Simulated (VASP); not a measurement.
# TiC (Fm-3m) in VASP: vibrations by perturbation theory with PBEsol

Aim: the vibrations by perturbation theory of TiC with PBEsol.

Everything below comes from runs of VASP 6.6.1. Logs are shortened: lines on timing, memory, paths and dates and some standing lists are left out, and cuts for length are marked.

## 1. The cell of the first run

The structure is cubic, space group Fm-3m (No. 225). Conventional cell: a = 4.293 Å, b = 4.293 Å, c = 4.293 Å, α = 90.00°, β = 90.00°, γ = 90.00°. Within 2.8 Å of Ti (site symmetry m-3m) lie 6 C at 2.15 Å. C (site symmetry m-3m) has 6 Ti at 2.15 Å within 2.8 Å.

## 2. Vibrations by perturbation theory, PBEsol

INCAR

```
SYSTEM = TiC
ALGO     = Normal         ! electronic algorithm
EDIFF    = 1E-8           ! SCF threshold, eV
ENCUT    = 600            ! plane-wave cutoff, eV
GGA      = PS             ! functional
GGA_COMPAT= .False.      
IBRION   = 8              ! ionic algorithm
ISIF     = 2              ! what is computed and relaxed
ISMEAR   = -1             ! smearing method
LASPH    = .True.         ! aspherical terms in the spheres
LCHARG   = .False.        ! write CHGCAR
LREAL    = .False.        ! projectors in reciprocal space
LWAVE    = .False.        ! write WAVECAR
NBANDS   = 15             ! bands
NELM     = 120            ! most SCF steps
NSW      = 1              ! ionic steps
PREC     = Accurate       ! precision mode
SIGMA    = 0.05           ! smearing width, eV
```

KPOINTS

```
k-points
0
Gamma
  12 12 12
  0 0 0
```

POSCAR

```
TiC
1.0
    0.0000000000      2.1466951871      2.1466951871
    2.1466951871      0.0000000000      2.1466951871
    2.1466951871      2.1466951871      0.0000000000
Ti C
1 1
Direct
    0.0000000000      0.0000000000      0.0000000000
    0.5000000000      0.5000000000      0.5000000000
```

Potentials or basis: VASP PAW PBE potentials, release 64 (Ti_sv, C).

Run with:

```bash
> cat potpaw_PBE.64/Ti_sv/POTCAR potpaw_PBE.64/C/POTCAR > POTCAR
> mpirun -np 1 vasp_std > vasp.out
```

OUTCAR:

```text
SYSTEM = TiC
   EDIFF = 1E-8
   ENCUT = 600
   GGA = PS
   IBRION = 8
   ISIF = 2
   ISMEAR = -1
   LASPH = .True.
   LREAL = .False.
   NELM = 120
   NSW = 1
   PREC = Accurate

 ion  position               nearest neighbor table
   1  0.000  0.000  0.000-   2 2.15   2 2.15   2 2.15   2 2.15   2 2.15   2 2.15
   2  0.500  0.500  0.500-   1 2.15   1 2.15   1 2.15   1 2.15   1 2.15   1 2.15

  LATTYP: Found a face centered cubic cell.
 ALAT       =     4.2933903742

  Lattice vectors:

 A1 = (   0.0000000000,   2.1466951871,   2.1466951871)
 A2 = (   2.1466951871,   0.0000000000,   2.1466951871)
 A3 = (   2.1466951871,   2.1466951871,   0.0000000000)

Analysis of symmetry for initial positions (statically):
=====================================================================
 Subroutine PRICEL returns:
 Original cell was already a primitive cell.

 Routine SETGRP: Setting up the symmetry group for a
 face centered cubic supercell.

 Subroutine GETGRP returns: Found 48 space group operations
 (whereof 48 operations were pure point group operations)
 out of a pool of 48 trial point group operations.

The static configuration has the point symmetry O_h .

Analysis of symmetry for dynamics (positions and initial velocities):
=====================================================================
 Subroutine PRICEL returns:
 Original cell was already a primitive cell.

 Routine SETGRP: Setting up the symmetry group for a
 face centered cubic supercell.

 Subroutine GETGRP returns: Found 48 space group operations
 (whereof 48 operations were pure point group operations)
 out of a pool of 48 trial point group operations.

The dynamic configuration has the point symmetry O_h .

 Subroutine INISYM returns: Found 48 space group operations
 (whereof 48 operations are pure point group operations),
 and found     1 'primitive' translations

----------------------------------------------------------------------------------------

                                     Primitive cell

  volume of cell :      19.7852

  direct lattice vectors                    reciprocal lattice vectors
     0.000000000  2.146695187  2.146695187    -0.232916160  0.232916160  0.232916160
     2.146695187  0.000000000  2.146695187     0.232916160 -0.232916160  0.232916160
     2.146695187  2.146695187  0.000000000     0.232916160  0.232916160 -0.232916160

  length of vectors
     3.035885448  3.035885448  3.035885448     0.403422623  0.403422623  0.403422623

  position of ions in fractional coordinates (direct lattice)
     0.000000000  0.000000000  0.000000000
     0.500000000  0.500000000  0.500000000

  ion indices of the primitive-cell ions
   primitive index   ion index
                 1           1
                 2           2

----------------------------------------------------------------------------------------

 KPOINTS: k-points

Automatic generation of k-mesh.
 Grid dimensions read from file:
 generate k-points for:   12   12   12

 Generating k-lattice:

  Cartesian coordinates                     Fractional coordinates (reciprocal lattice)
    -0.019409680  0.019409680  0.019409680     0.083333333  0.000000000  0.000000000
     0.019409680 -0.019409680  0.019409680     0.000000000  0.083333333  0.000000000
     0.019409680  0.019409680 -0.019409680     0.000000000  0.000000000  0.083333333

  Length of vectors
     0.033618552  0.033618552  0.033618552

  Shift w.r.t. Gamma in fractional coordinates (k-lattice)
     0.000000000  0.000000000  0.000000000

 Subroutine IBZKPT returns following result:
 ===========================================

 Found     72 irreducible k-points:

 Following reciprocal coordinates:
            Coordinates               Weight
  0.000000  0.000000  0.000000      1.000000
  0.083333  0.000000  0.000000      8.000000
  0.166667  0.000000  0.000000      8.000000
  0.250000  0.000000  0.000000      8.000000
  0.333333  0.000000  0.000000      8.000000
  0.416667  0.000000  0.000000      8.000000
[... 16 lines left out ...]
  0.500000  0.166667  0.000000     24.000000
 -0.416667  0.166667  0.000000     24.000000
 [... further k-points ...]
[... 25 lines left out ...]
   ISYM   =      2    0-nonsym 1-usesym 2-fastsym
   POTIM  = 0.5000    time-step for ionic-motion
   TEBEG  =    0.0;   TEEND  =   0.0 temperature during run
   PSTRESS=    0.0 pullay stress
   NELECT =      16.0000    total number of electrons
   NUPDOWN=      -1.0000    fix difference up-down
   EMIN   =  10.00;   EMAX   =-10.00  energy-range for DOS
   EFERMI =   0.00;   METHOD = LEGACY
   ISMEAR =    -1;   SIGMA  =   0.05  broadening in eV -4-tet -1-fermi 0-gaus
   EFERMI_NEDOS =   21; number of points for ismear=-14 and -15
   IALGO  =     38    algorithm
   IMIX   =      4    mixing-type and parameters
     AMIX     =   0.40;   BMIX     =  1.00
     AMIX_MAG =   1.60;   BMIX_MAG =  1.00
  volume/ion in A,a.u.               =       9.89        66.76
  Fermi-wavevector in a.u.,A,eV,Ry     =   1.525227  2.882261 31.651464  2.326317
  Thomas-Fermi vector in A             =   2.633426
   LORBIT       =      0    0 simple, 1 ext, 2 COOP (PROOUT), +10 PAW based schemes
   GGA     = PS    functional components
   LHFCALC =     F    Hartree Fock is set to
   AEXX    =    0.0000 exact exchange contribution
   IVDW    =     0    specifies the selected vdW correction
   LEPSILON=     F    determine dielectric tensor
   LRPA    =     F    only Hartree local field effects (RPA)
 non-spin polarized calculation
  energy-cutoff  :      600.00
  volume of cell :       19.79
 maximum number of plane-waves:       684
   NGX = 13   NGY = 13   NGZ = 13

--------------------------------------- Ionic step        1  -------------------------------------------

 number of electron      16.0000003 magnetization

 Free energy of the ion-electron system (eV)
  ---------------------------------------------------
  ext. energy  EPLUGINS =         0.00000000
  ---------------------------------------------------
  free energy    TOTEN  =       -19.80392083 eV

  energy without entropy =      -19.80156211  energy(sigma->0) =      -19.80274147

 E-fermi :   9.6434     XC(G=0): -12.9979

 val. band max:        9.6144233440   @ k =   0.5000   0.5000   0.0000
 cond. band min:       9.7223227957   @ k =   0.3333   0.2500   0.0000
 fundamental gap:      0.1078994517
 Fermi energy:         9.6433944401

 k-point     1 :       0.0000    0.0000    0.0000
  band No.  band energies     occupation
      1     -46.6388      2.00000
      2     -22.7513      2.00000
      3     -22.7513      2.00000
      4     -22.7513      2.00000
      5      -2.8751      2.00000
      6      10.2868      0.00001
      7      10.2868      0.00001
      8      10.2868      0.00001
      9      11.3531      0.00000
     10      11.3531      0.00000
     11      11.3531      0.00000
     12      11.3969      0.00000
     13      11.3969      0.00000
     14      20.4857      0.00000
[... 401 lines left out ...]
      2     -23.2538      2.00000
      3     -22.9062      2.00000
      4     -22.8251      2.00000
      5       0.5287      2.00000
      6       4.2630      2.00000
      7       6.6022      2.00000
      8       6.8873      2.00000
      9      12.4417      0.00000
     10      12.5094      0.00000
     11      13.6148      0.00000
     12      16.5144      0.00000
     13      17.5134      0.00000
     14      19.8169      0.00000
     15      24.1186      0.00000

 [... further k-points ...]

------------------------ aborting loop because EDIFF is reached ----------------------------------------

  FORCE on cell =-STRESS in cart. coord.  units (eV):
  Direction    XX          YY          ZZ          XY          YZ          ZX
  --------------------------------------------------------------------------------------
  -------------------------------------------------------------------------------------
  Total        0.0176903      0.0176903      0.0176903     -0.0000000      0.0000000      0.0000000
  in kB        1.4325310      1.4325310      1.4325310     -0.0000000      0.0000000      0.0000000
  external PRESSURE =       1.4325310 kB  Pullay stress =       0.0000000 kB

 VOLUME and BASIS-vectors are now :
 -----------------------------------------------------------------------------
  energy-cutoff  :      600.00
  volume of cell :       19.79
      direct lattice vectors                 reciprocal lattice vectors
     0.000000000  2.146695187  2.146695187    -0.232916160  0.232916160  0.232916160
     2.146695187  0.000000000  2.146695187     0.232916160 -0.232916160  0.232916160
     2.146695187  2.146695187  0.000000000     0.232916160  0.232916160 -0.232916160

 POSITION                                       TOTAL-FORCE (eV/Angst)
 -----------------------------------------------------------------------------------
      0.00000      0.00000      0.00000         0.000000      0.000000     -0.000000
      2.14670      2.14670      2.14670        -0.000000     -0.000000      0.000000
 -----------------------------------------------------------------------------------
    total drift:                                0.000000     -0.000000     -0.000000

  FREE ENERGIE OF THE ION-ELECTRON SYSTEM (eV)
  ---------------------------------------------------
  free  energy   TOTEN  =       -19.8039208342 eV

  energy  without entropy=      -19.8015621135  energy(sigma->0) =      -19.80274147

[... ionic steps 2 to 3 ...]

--------------------------------------- Ionic step        4  -------------------------------------------

------------------------ aborting loop because EDIFF is reached ----------------------------------------

[... ionic steps 5 to 6 ...]

--------------------------------------- Ionic step        7  -------------------------------------------

 Free energy of the ion-electron system (eV)
  ---------------------------------------------------
  ---------------------------------------------------
  free energy    TOTEN  =        -0.11812497 eV

  energy without entropy =       -0.11812497

------------------------ aborting loop because EDIFF is reached ----------------------------------------

 INTERNAL STRAIN TENSOR  FOR ION    2  DIRECTION 1   (eV/Angst):
 -----------------------------------------------------------------------------
    -0.01316  0.00000  0.00000
     0.00000  0.00352 -0.00000
     0.00000 -0.00000  0.00352

 INTERNAL STRAIN TENSOR FOR ION    2 for displacements in x,y,z  (eV/Angst):
          X           Y           Z          XY          YZ          ZX
  --------------------------------------------------------------------------------
  x     0.00000     0.00000     0.00000     0.00000     0.00000     0.00000
  y     0.00000     0.00000     0.00000     0.00000     0.00000     0.00000
  z     0.00000     0.00000     0.00000     0.00000     0.00000     0.00000

 SECOND DERIVATIVES (NOT SYMMETRIZED)
 ------------------------------------
               1X          1Y          1Z          2X          2Y          2Z
  1X   -10.258173    0.000000    0.000000   10.258173    0.000000    0.000000
  1Y     0.000000  -10.258173    0.000000    0.000000   10.258173    0.000000
  1Z     0.000000    0.000000  -10.258173    0.000000    0.000000   10.258173
  2X    10.252393    0.000000    0.000000  -10.252393    0.000000    0.000000
  2Y     0.000000   10.252393    0.000000    0.000000  -10.252393    0.000000
  2Z     0.000000    0.000000   10.252393    0.000000    0.000000  -10.252393

 Eigenvectors and eigenvalues of the dynamical matrix
 ----------------------------------------------------

   1 f  =   16.154817 THz   101.503708 2PiTHz  538.866686 cm-1    66.810924 meV
             X         Y         Z           dx          dy          dz
      0.000000  0.000000  0.000000     0.000000    0.447926    0.000000
      2.146695  2.146695  2.146695     0.000000   -0.894070    0.000000
[... 21 lines left out ...]
   6 f/i=    0.001823 THz     0.011455 2PiTHz    0.060812 cm-1     0.007540 meV
             X         Y         Z           dx          dy          dz
      0.000000  0.000000  0.000000     0.000000   -0.894070    0.000000
      2.146695  2.146695  2.146695     0.000000   -0.447926    0.000000

--------------------------------------------------------------------------------------------------------

 ELASTIC MODULI CONTR FROM IONIC RELAXATION (kBar)
 Direction    XX          YY          ZZ          XY          YZ          ZX
 --------------------------------------------------------------------------------
 XX           0.0000      0.0000      0.0000      0.0000      0.0000      0.0000
 YY           0.0000      0.0000      0.0000      0.0000      0.0000      0.0000
 ZZ           0.0000      0.0000      0.0000      0.0000      0.0000      0.0000
 XY           0.0000      0.0000      0.0000      0.0000      0.0000      0.0000
 YZ           0.0000      0.0000      0.0000      0.0000      0.0000      0.0000
 ZX           0.0000      0.0000      0.0000      0.0000      0.0000      0.0000
 --------------------------------------------------------------------------------
```

Run time: 3.9 min. Hardware: 1 thread of Intel Xeon 8481C, shared host; peak memory 0.28 GiB.

What came out:

```yaml
Highest_phonon_frequency_at_Γ: 539 cm⁻¹
```

Phonon frequencies in cm⁻¹ (negative: imaginary):
| q point | frequencies |
| --- | --- |
| (0.000, 0.000, 0.000) | 0 0 0 539 539 539 |

Caveat: the PAW data sets were made with another functional, which shifts forces and pressure a little.
